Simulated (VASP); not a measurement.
# RbCuC2 in VASP: single point with PBE

Aim: the single point of RbCuC2 with PBE.

Program: VASP 6.6.1. These are calculated values, not measurements. Logs are shortened: lines on timing, memory, paths and dates and some standing lists are left out, and cuts for length are marked.

## (1) The cell of the first run

The cell holds a slab with vacuum, 4 atoms: a = 4.288 Å, b = 4.805 Å, c = 12.718 Å, α = 90.00°, β = 90.00°, γ = 89.64°.

## (2) Single point, PBE

Input file INCAR:

```
SYSTEM = RbCuC2
PREC = Accurate
ENCUT = 520
EDIFF = 1E-6
ISMEAR = -1
SIGMA = 0.1
LREAL = .FALSE.
LASPH = .TRUE.
NELM = 120
ALGO = Normal
ISIF = 2
LWAVE = .FALSE.
LCHARG = .FALSE.
GGA = PE
NBANDS = 22
GGA_COMPAT = .FALSE.
NELMDL = -8
```

Input file KPOINTS:

```
Automatic mesh
0
Gamma
  4 4 1
  0.5 0.5 0
```

Input file POSCAR:

```
RbCuC2
1.0
    4.2880400000      0.0000000000      0.0000000000
    0.0301780000      4.8047510000      0.0000000000
    0.0000000000      0.0000000000     12.7183260000
C Cu Rb
2 1 1
Direct
    0.9906300000      0.3643700000      0.0837530000
    0.0051430000      0.6158900000      0.0819280000
    0.0074070000      0.9903970000      0.0831780000
    0.5083950000      0.4400310000      0.2494030000
```

Potentials or basis: VASP PAW PBE potentials, release 64 (C, Cu, Rb_sv).

The run is started by

```console
$ cat potpaw_PBE.64/C/POTCAR potpaw_PBE.64/Cu/POTCAR potpaw_PBE.64/Rb_sv/POTCAR > POTCAR
$ mpirun -np 1 vasp_std > vasp.out
```

OUTCAR:

```text
SYSTEM = RbCuC2
   PREC = Accurate
   ENCUT = 520
   EDIFF = 1E-6
   ISMEAR = -1
   LREAL = .FALSE.
   LASPH = .TRUE.
   NELM = 120
   ISIF = 2
   GGA = PE
   NELMDL = -8

 ion  position               nearest neighbor table
   1  0.991  0.364  0.084-   2 1.21   3 1.80   4 2.97   4 3.08
   2  0.005  0.616  0.082-   1 1.21   3 1.80   4 3.13   4 3.14
   3  0.007  0.990  0.083-   1 1.80   2 1.80   4 3.70   4 3.72   4 4.00   4 4.01
   4  0.508  0.440  0.249-   1 2.97   1 3.08   2 3.13   2 3.14   3 3.70   3 3.72   3 4.00   3 4.01

  LATTYP: Found a simple monoclinic cell.
 ALAT       =     4.2880400000
 B/A-ratio  =     2.9659998507
 C/A-ratio  =     1.1205226096
 COS(beta)  =    -0.0062807427

  Lattice vectors:

 A1 = (   4.2880400000,   0.0000000000,   0.0000000000)
 A2 = (   0.0000000000,   0.0000000000,  12.7183260000)
 A3 = (  -0.0301780000,  -4.8047510000,   0.0000000000)

Analysis of symmetry for initial positions (statically):
=====================================================================
 Subroutine PRICEL returns:
 Original cell was already a primitive cell.

 Routine SETGRP: Setting up the symmetry group for a
 simple monoclinic supercell.

 Subroutine GETGRP returns: Found  1 space group operations
 (whereof  1 operations were pure point group operations)
 out of a pool of  4 trial point group operations.

The static configuration has the point symmetry C_1 .

Analysis of symmetry for dynamics (positions and initial velocities):
=====================================================================
 Subroutine PRICEL returns:
 Original cell was already a primitive cell.

 Routine SETGRP: Setting up the symmetry group for a
 simple monoclinic supercell.

 Subroutine GETGRP returns: Found  1 space group operations
 (whereof  1 operations were pure point group operations)
 out of a pool of  4 trial point group operations.

The dynamic configuration has the point symmetry C_1 .

 Subroutine INISYM returns: Found  1 space group operations
 (whereof  1 operations are pure point group operations),
 and found     1 'primitive' translations

----------------------------------------------------------------------------------------

                                     Primitive cell

  volume of cell :     262.0352

  direct lattice vectors                    reciprocal lattice vectors
     4.288040000  0.000000000  0.000000000     0.233206780 -0.001464741  0.000000000
     0.030178000  4.804751000  0.000000000     0.000000000  0.208127331  0.000000000
     0.000000000  0.000000000 12.718326000     0.000000000  0.000000000  0.078626700

  length of vectors
     4.288040000  4.804845771 12.718326000     0.233211380  0.208127331  0.078626700

  position of ions in fractional coordinates (direct lattice)
     0.990630000  0.364370000  0.083753000
     0.005143000  0.615890000  0.081928000
     0.007407000  0.990397000  0.083178000
     0.508395000  0.440031000  0.249403000

  ion indices of the primitive-cell ions
   primitive index   ion index
                 1           1
                 2           2
                 3           3
                 4           4

----------------------------------------------------------------------------------------

 KPOINTS: Automatic mesh

Automatic generation of k-mesh.
 Grid dimensions read from file:
 generate k-points for:    4    4    1

 Generating k-lattice:

  Cartesian coordinates                     Fractional coordinates (reciprocal lattice)
     0.058301695 -0.000366185  0.000000000     0.250000000  0.000000000  0.000000000
     0.000000000  0.052031833  0.000000000     0.000000000  0.250000000  0.000000000
     0.000000000  0.000000000  0.078626700     0.000000000  0.000000000  1.000000000

  Length of vectors
     0.058302845  0.052031833  0.078626700

  Shift w.r.t. Gamma in fractional coordinates (k-lattice)
     0.500000000  0.500000000  0.000000000

 Subroutine IBZKPT returns following result:
 ===========================================

 Found      8 irreducible k-points:

 Following reciprocal coordinates:
            Coordinates               Weight
  0.125000  0.125000  0.000000      2.000000
  0.375000  0.125000  0.000000      2.000000
 -0.375000  0.125000  0.000000      2.000000
 -0.125000  0.125000  0.000000      2.000000
  0.125000  0.375000  0.000000      2.000000
  0.375000  0.375000  0.000000      2.000000
 -0.375000  0.375000  0.000000      2.000000
 -0.125000  0.375000  0.000000      2.000000
   k-points           NKPTS =      8   k-points in BZ     NKDIM =      8   number of bands    NBANDS=     22
   number of dos      NEDOS =    301   number of ions     NIONS =      4
   total plane-waves  NPLWV = 110592
   dimension x,y,z NGX =    32 NGY =   36 NGZ =   96
   dimension x,y,z NGXF=    64 NGYF=   72 NGZF=  192
   ions per type =               2   1   1
   NGX,Y,Z   is equivalent  to a cutoff of  12.41, 12.46, 12.55 a.u.
   NGXF,Y,Z  is equivalent  to a cutoff of  24.81, 24.91, 25.10 a.u.
 SYSTEM =  RbCuC2
   PREC   = accura    normal or accurate (medium, high low for compatibility)
   ISTART =      0    job   : 0-new  1-cont  2-samecut
   ICHARG =      2    charge: 1-file 2-atom 10-const
   ISPIN  =      1    spin polarized calculation?
   LNONCOLLINEAR =      F non collinear calculations
   LSORBIT =      F    spin-orbit coupling
   LASPH  =      T    aspherical Exc in radial PAW
   ENCUT  =  520.0 eV  38.22 Ry    6.18 a.u.   7.97  8.93 23.65*2*pi/ulx,y,z
   NELM   =    120;   NELMIN=  2; NELMDL= -8     # of ELM steps
   EDIFF  = 0.1E-05   stopping-criterion for ELM
   LREAL  =      F    real-space projection
   EDIFFG = 0.1E-04   stopping-criterion for IOM
   NSW    =      0    number of steps for IOM
   IBRION =     -1    ionic relax: 0-MD 1-quasi-New 2-CG
   NFREE  =      0    steps in history (QN), initial steepest desc. (CG)
   ISIF   =      2    stress and relaxation
   ISYM   =      2    0-nonsym 1-usesym 2-fastsym
   POTIM  = 0.5000    time-step for ionic-motion
   TEBEG  =    0.0;   TEEND  =   0.0 temperature during run
   PSTRESS=    0.0 pullay stress
   NELECT =      28.0000    total number of electrons
   NUPDOWN=      -1.0000    fix difference up-down
   EMIN   =  10.00;   EMAX   =-10.00  energy-range for DOS
   EFERMI =   0.00;   METHOD = LEGACY
   ISMEAR =    -1;   SIGMA  =   0.10  broadening in eV -4-tet -1-fermi 0-gaus
   EFERMI_NEDOS =   21; number of points for ismear=-14 and -15
   IALGO  =     38    algorithm
   IMIX   =      4    mixing-type and parameters
     AMIX     =   0.40;   BMIX     =  1.00
     AMIX_MAG =   1.60;   BMIX_MAG =  1.00
  volume/ion in A,a.u.               =      65.51       442.08
  Fermi-wavevector in a.u.,A,eV,Ry     =   0.776857  1.468046  8.211204  0.603506
  Thomas-Fermi vector in A             =   1.879422
   LORBIT       =      0    0 simple, 1 ext, 2 COOP (PROOUT), +10 PAW based schemes
   GGA     = PE    functional components
   LHFCALC =     F    Hartree Fock is set to
   AEXX    =    0.0000 exact exchange contribution
   IVDW    =     0    specifies the selected vdW correction
   LEPSILON=     F    determine dielectric tensor
   LRPA    =     F    only Hartree local field effects (RPA)
 non-spin polarized calculation
  energy-cutoff  :      520.00
  volume of cell :      262.04
 maximum number of plane-waves:      7088
   NGX = 15   NGY = 17   NGZ = 47

 number of electron      28.0000002 magnetization

 Free energy of the ion-electron system (eV)
  ---------------------------------------------------
  ext. energy  EPLUGINS =         0.00000000
  ---------------------------------------------------
  free energy    TOTEN  =       -20.70662271 eV

  energy without entropy =      -20.70205727  energy(sigma->0) =      -20.70433999

 E-fermi :  -1.5915     XC(G=0):  -3.6476

 val. band max:       -2.1328035879   @ k =   0.1250   0.3750   0.0000
 cond. band min:      -1.0968907876   @ k =   0.1250   0.1250   0.0000
 fundamental gap:      1.0359128003
 Fermi energy:        -1.5915316217

 k-point     1 :       0.1250    0.1250    0.0000
  band No.  band energies     occupation
      1     -29.6856      2.00000
      2     -14.8561      2.00000
      3     -13.8448      2.00000
      4     -13.7182      2.00000
      5     -13.5424      2.00000
      6      -7.3353      2.00000
[... 14 lines left out ...]
     21       3.7658      0.00000
     22       4.2833      0.00000

 k-point     2 :       0.3750    0.1250    0.0000
  band No.  band energies     occupation
      1     -29.6767      2.00000
      2     -14.8627      2.00000
      3     -13.8237      2.00000
      4     -13.7832      2.00000
      5     -13.6070      2.00000
      6      -7.2953      2.00000
[... 14 lines left out ...]
     21       4.0505      0.00000
     22       4.1720      0.00000

 k-point     3 :      -0.3750    0.1250    0.0000
  band No.  band energies     occupation
      1     -29.6767      2.00000
      2     -14.8627      2.00000
      3     -13.8238      2.00000
      4     -13.7832      2.00000
      5     -13.6071      2.00000
      6      -7.2949      2.00000
[... 14 lines left out ...]
     21       4.0525      0.00000
     22       4.1487      0.00000

 k-point     4 :      -0.1250    0.1250    0.0000
  band No.  band energies     occupation
      1     -29.6856      2.00000
      2     -14.8561      2.00000
      3     -13.8449      2.00000
      4     -13.7183      2.00000
      5     -13.5423      2.00000
      6      -7.3349      2.00000
[... 14 lines left out ...]
     21       3.8215      0.00000
     22       4.2214      0.00000

 k-point     5 :       0.1250    0.3750    0.0000
  band No.  band energies     occupation
      1     -29.6837      2.00000
      2     -14.7805      2.00000
      3     -13.9060      2.00000
      4     -13.7125      2.00000
      5     -13.5284      2.00000
      6      -8.3557      2.00000
[... 14 lines left out ...]
     21       3.5414      0.00000
     22       4.1810      0.00000

 k-point     6 :       0.3750    0.3750    0.0000
  band No.  band energies     occupation
      1     -29.6749      2.00000
      2     -14.7899      2.00000
      3     -13.8796      2.00000
      4     -13.7764      2.00000
      5     -13.5910      2.00000
      6      -8.3170      2.00000
[... 14 lines left out ...]
     21       3.7121      0.00000
     22       4.3819      0.00000

 k-point     7 :      -0.3750    0.3750    0.0000
  band No.  band energies     occupation
      1     -29.6749      2.00000
      2     -14.7898      2.00000
      3     -13.8797      2.00000
      4     -13.7764      2.00000
      5     -13.5911      2.00000
      6      -8.3169      2.00000
[... 14 lines left out ...]
     21       3.7078      0.00000
     22       4.3652      0.00000

 k-point     8 :      -0.1250    0.3750    0.0000
  band No.  band energies     occupation
      1     -29.6837      2.00000
      2     -14.7805      2.00000
      3     -13.9061      2.00000
      4     -13.7126      2.00000
      5     -13.5284      2.00000
      6      -8.3557      2.00000
[... 14 lines left out ...]
     21       3.5334      0.00000
     22       4.1604      0.00000

------------------------ aborting loop because EDIFF is reached ----------------------------------------

  FORCE on cell =-STRESS in cart. coord.  units (eV):
  Direction    XX          YY          ZZ          XY          YZ          ZX
  --------------------------------------------------------------------------------------
  -------------------------------------------------------------------------------------
  Total        1.0844977      8.8507888     -1.8520908      0.2341981      0.0512817     -0.1527764
  in kB        6.6310080     54.1168980    -11.3243474      1.4319714      0.3135549     -0.9341296
  external PRESSURE =      16.4745195 kB  Pullay stress =       0.0000000 kB

 VOLUME and BASIS-vectors are now :
 -----------------------------------------------------------------------------
  energy-cutoff  :      520.00
  volume of cell :      262.04
      direct lattice vectors                 reciprocal lattice vectors
     4.288040000  0.000000000  0.000000000     0.233206780 -0.001464741  0.000000000
     0.030178000  4.804751000  0.000000000     0.000000000  0.208127331  0.000000000
     0.000000000  0.000000000 12.718326000     0.000000000  0.000000000  0.078626700

 POSITION                                       TOTAL-FORCE (eV/Angst)
 -----------------------------------------------------------------------------------
      4.25886      1.75071      1.06520         0.055956     -3.293109      0.336737
      0.04064      2.95920      1.04199         0.175214      3.318241      0.365198
      0.06165      4.75861      1.05788        -0.160097     -0.086104      0.004742
      2.19330      2.11424      3.17199        -0.071074      0.060971     -0.706676
 -----------------------------------------------------------------------------------
    total drift:                               -0.000287     -0.001330      0.000012

  FREE ENERGIE OF THE ION-ELECTRON SYSTEM (eV)
  ---------------------------------------------------
  free  energy   TOTEN  =       -20.7066227124 eV

  energy  without entropy=      -20.7020572687  energy(sigma->0) =      -20.70433999
```

It took 2 min on 1 thread of Intel Xeon 8481C, shared host; peak memory 0.34 GiB.

Results:

* Free energy: -20.7066 eV
* Largest force: 3.343 eV/Å
* Band gap on the k mesh: 1.04 eV (least direct gap 1.69 eV)

Forces in eV/Å, atoms in the order of the input:
```
C    0.056 -3.293  0.337
C    0.175  3.318  0.365
Cu  -0.160 -0.086  0.005
Rb  -0.071  0.061 -0.707
```

Caveat: there is no dipole correction, which matters where the two faces differ.
